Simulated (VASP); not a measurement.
# TiGe8Mo3 (C2/m) in VASP: single point with PBE

Aim: the single point of TiGe8Mo3 with PBE.

All numbers are computed with VASP 6.6.1; they aren't measurements. Logs are shortened: lines on timing, memory, paths and dates and some standing lists are left out, and cuts for length are marked.

## Step 1: The cell of the first run

The structure is monoclinic, space group C2/m (No. 12). The conventional cell has a = 9.463 Å, b = 9.456 Å, c = 4.799 Å, α = 90.00°, β = 119.51°, γ = 90.00°. Within 3.6 Å of Ti (site symmetry 2/m) lie 10 Ge at 2.73 to 2.81 Å and 4 Mo at 3.34 Å. Within 3.6 Å of Ge (site symmetry 1) lie 9 Ge at 2.69 to 3.36 Å and 4 Mo at 2.71 to 2.83 Å and 1 Ti at 2.73 Å. Within 3.6 Å of Ge (site symmetry m) lie 9 Ge at 2.71 to 3.36 Å and 4 Mo at 2.71 to 2.83 Å and 1 Ti at 2.73 Å. Within 3.6 Å of Ge (site symmetry m) lie 9 Ge at 2.71 to 3.36 Å and 3 Mo at 2.72 to 2.73 Å and 2 Ti at 2.74 to 2.81 Å. Mo (site symmetry -1) has 10 Ge at 2.72 to 2.83 Å and 2 Ti at 3.34 Å and 2 Mo at 3.34 Å within 3.6 Å. Within 3.6 Å of Mo (site symmetry 2/m) lie 10 Ge at 2.71 to 2.83 Å and 4 Mo at 3.34 Å.

## Step 2: Single point, PBE

Contents of INCAR:

```
PREC = Accurate ; ENCUT = 520
EDIFF = 1E-6 ; ISMEAR = 0
SIGMA = 0.2 ; LREAL = F
LASPH = T ; NELM = 100
ALGO = Normal ; ISIF = 2
LWAVE = F ; LCHARG = F
GGA = PE ; NBANDS = 95
```

Contents of KPOINTS:

```
Automatic mesh
0
Gamma
  6 4 4
```

Contents of POSCAR:

```
TiGe8Mo3
1.0
   -2.3639818000      0.0000000000      4.1758406000
   -4.7315603000      4.7279762000      0.0000000000
   -4.7315603000     -4.7279762000      0.0000000000
Ti Ge Mo
1 8 3
Direct
    0.0000000000      0.0000000000      0.0000000000
    0.3224740000      0.1704890000      0.6684880000
    0.3231960000      0.6680110000      0.6680110000
    0.3224740000      0.6684880000      0.1704890000
    0.3261940000      0.1699390000      0.1699390000
    0.6775260000      0.3315120000      0.8295110000
    0.6738060000      0.8300610000      0.8300610000
    0.6775260000      0.8295110000      0.3315120000
    0.6768040000      0.3319890000      0.3319890000
    0.0000000000      0.5000000000      0.0000000000
    0.0000000000      1.0000000000      0.5000000000
    0.0000000000      0.5000000000      0.5000000000
```

Potentials or basis: VASP PAW PBE potentials, release 64 (Ti_sv, Ge_d, Mo_sv).

Started as:

```
> cat potpaw_PBE.64/Ti_sv/POTCAR potpaw_PBE.64/Ge_d/POTCAR potpaw_PBE.64/Mo_sv/POTCAR > POTCAR
> mpirun -np 1 vasp_std > vasp.out
```

OUTCAR:

```text
PREC = Accurate
   ENCUT = 520
   EDIFF = 1E-6
   ISMEAR = 0
   LREAL = F
   LASPH = T
   NELM = 100
   ISIF = 2
   GGA = PE

 ion  position               nearest neighbor table
   1  0.000  0.000  0.000-   6 2.73   8 2.73   2 2.73   4 2.73   3 2.73   9 2.73   5 2.74   7 2.74
                             7 2.81   5 2.81
   2  0.322  0.170  0.668-   6 2.69  12 2.71  10 2.72  11 2.72   1 2.73   9 2.78   6 2.79   7 2.79
                             8 2.79  11 2.83
   3  0.323  0.668  0.668-   7 2.71  12 2.71  10 2.72  11 2.72   1 2.73   9 2.77   7 2.78   8 2.78
                             6 2.78  12 2.83
   4  0.322  0.668  0.170-   8 2.69  12 2.71  11 2.72  10 2.72   1 2.73   9 2.78   8 2.79   7 2.79
                             6 2.79  10 2.83
   5  0.326  0.170  0.170-   9 2.71  12 2.72  10 2.73  11 2.73   1 2.74   9 2.78   8 2.79   6 2.79
                             7 2.80   1 2.81
   6  0.678  0.332  0.830-   2 2.69  12 2.71  11 2.72  10 2.72   1 2.73   3 2.78   2 2.79   5 2.79
                             4 2.79  10 2.83
   7  0.674  0.830  0.830-   3 2.71  12 2.72  11 2.73  10 2.73   1 2.74   3 2.78   4 2.79   2 2.79
                             5 2.80   1 2.81
   8  0.678  0.830  0.332-   4 2.69  12 2.71  10 2.72  11 2.72   1 2.73   3 2.78   4 2.79   5 2.79
                             2 2.79  11 2.83
   9  0.677  0.332  0.332-   5 2.71  12 2.71  11 2.72  10 2.72   1 2.73   3 2.77   5 2.78   2 2.78
                             4 2.78  12 2.83
  10  0.000  0.500  0.000-   8 2.72   2 2.72   3 2.72   9 2.72   4 2.72   6 2.72   5 2.73   7 2.73
                             6 2.83   4 2.83  12 3.34  12 3.34
  11  0.000  0.000  0.500-   6 2.72   4 2.72   3 2.72   9 2.72   2 2.72   8 2.72   5 2.73   7 2.73
                             8 2.83   2 2.83  12 3.34  12 3.34
  12  0.000  0.500  0.500-   2 2.71   4 2.71   6 2.71   8 2.71   3 2.71   9 2.71   5 2.72   7 2.72
                             9 2.83   3 2.83  11 3.34  10 3.34  11 3.34  10 3.34

  LATTYP: Found a base centered monoclinic cell.
 ALAT       =     9.4631206000
 B/A-ratio  =     0.9992425120
 C/A-ratio  =     0.5070787264
 COS(beta)  =    -0.4926453217

  Lattice vectors:

 A1 = (   4.7315603000,  -4.7279762000,   0.0000000000)
 A2 = (   4.7315603000,   4.7279762000,   0.0000000000)
 A3 = (  -2.3639818000,   0.0000000000,   4.1758406000)

Analysis of symmetry for initial positions (statically):
=====================================================================
 Subroutine PRICEL returns:
 Original cell was already a primitive cell.

 Routine SETGRP: Setting up the symmetry group for a
 base centered monoclinic supercell.

 Subroutine GETGRP returns: Found  4 space group operations
 (whereof  4 operations were pure point group operations)
 out of a pool of  4 trial point group operations.

[... 151 lines left out ...]
   IALGO  =     38    algorithm
   IMIX   =      4    mixing-type and parameters
     AMIX     =   0.40;   BMIX     =  1.00
     AMIX_MAG =   1.60;   BMIX_MAG =  1.00
  volume/ion in A,a.u.               =      15.57       105.07
  Fermi-wavevector in a.u.,A,eV,Ry     =   1.573837  2.974120 33.701114  2.476962
  Thomas-Fermi vector in A             =   2.675061
   LORBIT       =      0    0 simple, 1 ext, 2 COOP (PROOUT), +10 PAW based schemes
   GGA     = PE    functional components
   LHFCALC =     F    Hartree Fock is set to
   AEXX    =    0.0000 exact exchange contribution
   IVDW    =     0    specifies the selected vdW correction
   LEPSILON=     F    determine dielectric tensor
   LRPA    =     F    only Hartree local field effects (RPA)
 non-spin polarized calculation
 Gauss-broadening in eV      SIGMA  =   0.20
  energy-cutoff  :      520.00
  volume of cell :      186.83
 maximum number of plane-waves:      5059
   NGX = 17   NGY = 25   NGZ = 25

 number of electron     165.9999971 magnetization

 Free energy of the ion-electron system (eV)
  ---------------------------------------------------
  ext. energy  EPLUGINS =         0.00000000
  ---------------------------------------------------
  free energy    TOTEN  =       -79.00970743 eV

  energy without entropy =      -78.92795644  energy(sigma->0) =      -78.96883194

 E-fermi :   9.6116     XC(G=0): -12.5567

 val. band max:        9.6090607622   @ k =   0.3333   0.2500   0.2500
 cond. band min:       9.6206660377   @ k =   0.5000   0.2500  -0.0000
 fundamental gap:      0.0116052756
 Fermi energy:         9.6115937292

 k-point     1 :       0.0000    0.0000    0.0000
  band No.  band energies     occupation
      1     -51.1908      2.00000
      2     -51.1893      2.00000
      3     -51.1543      2.00000
      4     -47.0212      2.00000
      5     -25.3967      2.00000
      6     -25.3931      2.00000
[... 2341 lines left out ...]
     94      12.8446      0.00000
     95      13.1150      0.00000

 [... further k-points ...]

------------------------ aborting loop because EDIFF is reached ----------------------------------------

  FORCE on cell =-STRESS in cart. coord.  units (eV):
  Direction    XX          YY          ZZ          XY          YZ          ZX
  --------------------------------------------------------------------------------------
  -------------------------------------------------------------------------------------
  Total        0.2853812      0.4595119      0.1956004      0.0000000      0.0000000      0.0121123
  in kB        2.4472727      3.9405220      1.6773617      0.0000000      0.0000000      0.1038688
  external PRESSURE =       2.6883855 kB  Pullay stress =       0.0000000 kB

 VOLUME and BASIS-vectors are now :
 -----------------------------------------------------------------------------
  energy-cutoff  :      520.00
  volume of cell :      186.83
      direct lattice vectors                 reciprocal lattice vectors
    -2.363981800  0.000000000  4.175840600     0.000000000  0.000000000  0.239472742
    -4.731560300  4.727976200  0.000000000    -0.105673386  0.105753493 -0.059822677
    -4.731560300 -4.727976200  0.000000000    -0.105673386 -0.105753493 -0.059822677

 POSITION                                       TOTAL-FORCE (eV/Angst)
 -----------------------------------------------------------------------------------
      0.00000      0.00000      0.00000        -0.000000      0.000000      0.000000
     -4.73199     -2.35453      1.34660        -0.002104     -0.001412      0.011403
     -7.08550      0.00000      1.34961        -0.014975      0.000000      0.004934
     -4.73199      2.35453      1.34660        -0.002104      0.001412      0.011403
     -2.37927      0.00000      1.36213        -0.028823      0.000000      0.018037
     -7.09511     -2.35453      2.82924         0.002104     -0.001412     -0.011403
     -9.44783      0.00000      2.81371         0.028823      0.000000     -0.018037
     -7.09511      2.35453      2.82924         0.002104      0.001412     -0.011403
     -4.74160      0.00000      2.82623         0.014975      0.000000     -0.004934
     -2.36578      2.36399      0.00000        -0.000000      0.000000      0.000000
     -2.36578     -2.36399      0.00000        -0.000000      0.000000      0.000000
     -4.73156      0.00000      0.00000        -0.000000      0.000000      0.000000
 -----------------------------------------------------------------------------------
    total drift:                               -0.000000      0.000000      0.000000

  FREE ENERGIE OF THE ION-ELECTRON SYSTEM (eV)
  ---------------------------------------------------
  free  energy   TOTEN  =       -79.0097074344 eV

  energy  without entropy=      -78.9279564384  energy(sigma->0) =      -78.96883194
```

OSZICAR:

```text
N       E                     dE             d eps       ncg     rms          rms(c)
DAV:   1     0.324393022813E+04    0.32439E+04   -0.66630E+04  8173   0.480E+03
DAV:   2     0.673769744211E+03   -0.25702E+04   -0.24850E+04  6524   0.140E+03
DAV:   3     0.173468813182E+02   -0.65642E+03   -0.63714E+03  6467   0.391E+02
DAV:   4    -0.782932065201E+02   -0.95640E+02   -0.91616E+02  8321   0.135E+02
DAV:   5    -0.833212800342E+02   -0.50281E+01   -0.49429E+01  8248   0.322E+01    0.277E+01
DAV:   6    -0.801646128959E+02    0.31567E+01   -0.41190E+01  9952   0.205E+01    0.853E+00
DAV:   7    -0.800318718601E+02    0.13274E+00   -0.19919E+01  8137   0.161E+01    0.725E+00
DAV:   8    -0.791577555105E+02    0.87412E+00   -0.32825E+00  7953   0.822E+00    0.459E+00
DAV:   9    -0.790138524497E+02    0.14390E+00   -0.66887E-01  8968   0.463E+00    0.125E+00
DAV:  10    -0.790159543576E+02   -0.21019E-02   -0.11524E-01  8817   0.171E+00    0.808E-01
DAV:  11    -0.790103395903E+02    0.56148E-02   -0.27347E-02  7816   0.953E-01    0.475E-01
DAV:  12    -0.790096886704E+02    0.65092E-03   -0.10368E-02  7632   0.828E-01    0.924E-02
DAV:  13    -0.790097299276E+02   -0.41257E-04   -0.14876E-03  7984   0.489E-01    0.475E-02
DAV:  14    -0.790097040997E+02    0.25828E-04   -0.31421E-04  8392   0.402E-01    0.320E-02
DAV:  15    -0.790097048317E+02   -0.73202E-06   -0.84348E-05  8400   0.806E-02    0.780E-03
DAV:  16    -0.790097074781E+02   -0.26464E-05   -0.18177E-05  7200   0.360E-02    0.398E-03
DAV:  17    -0.790097074344E+02    0.43739E-07   -0.16108E-06  4584   0.459E-02
   1 F= -.79009707E+02 E0= -.78968832E+02  d E =-.817510E-01
```

It took 28 min on 1 thread of Intel Xeon 8259CL, shared host; peak memory 0.59 GiB.

What came out:

- Free energy: -79.0097 eV
- Pressure: 0.3 GPa
- Largest force: 0.034 eV/Å
- Band gap on the k mesh: zero (bands 83 and 84 overlap by 1.18 eV)

Forces in eV/Å, atoms in the order of the input:
```
Ti   0.000  0.000  0.000
Ge  -0.002 -0.001  0.011
Ge  -0.015  0.000  0.005
Ge  -0.002  0.001  0.011
Ge  -0.029  0.000  0.018
Ge   0.002 -0.001 -0.011
Ge   0.029  0.000 -0.018
Ge   0.002  0.001 -0.011
Ge   0.015  0.000 -0.005
Mo   0.000  0.000  0.000
Mo   0.000  0.000  0.000
Mo   0.000  0.000  0.000
```

Levels at points of the mesh, in eV from the Fermi level:
| k point | band 80 | band 81 | band 82 | band 83 | band 84 | band 85 | band 86 | band 87 |
| --- | --- | --- | --- | --- | --- | --- | --- | --- |
| (0.00, 0.00, 0.00) | -1.32 | -0.90 | 0.38 | 0.42 | 0.96 | 1.90 | 1.94 | 2.27 |
| (0.50, 0.00, 0.00) | -0.27 | -0.25 | -0.08 | -0.08 | 0.52 | 0.62 | 0.99 | 1.90 |
| (0.00, 0.50, 0.00) | -1.38 | -1.33 | -0.80 | -0.60 | -0.01 | 0.86 | 1.06 | 1.06 |
| (0.50, 0.50, 0.00) | -1.13 | -0.87 | -0.60 | -0.24 | 0.57 | 0.64 | 0.76 | 0.86 |
| (0.00, 0.50, 0.50) | -1.50 | -1.32 | -1.17 | -0.85 | -0.76 | 1.40 | 1.55 | 1.77 |
| (0.50, 0.50, 0.50) | -1.21 | -0.81 | -0.47 | -0.44 | 0.22 | 0.59 | 1.03 | 1.30 |
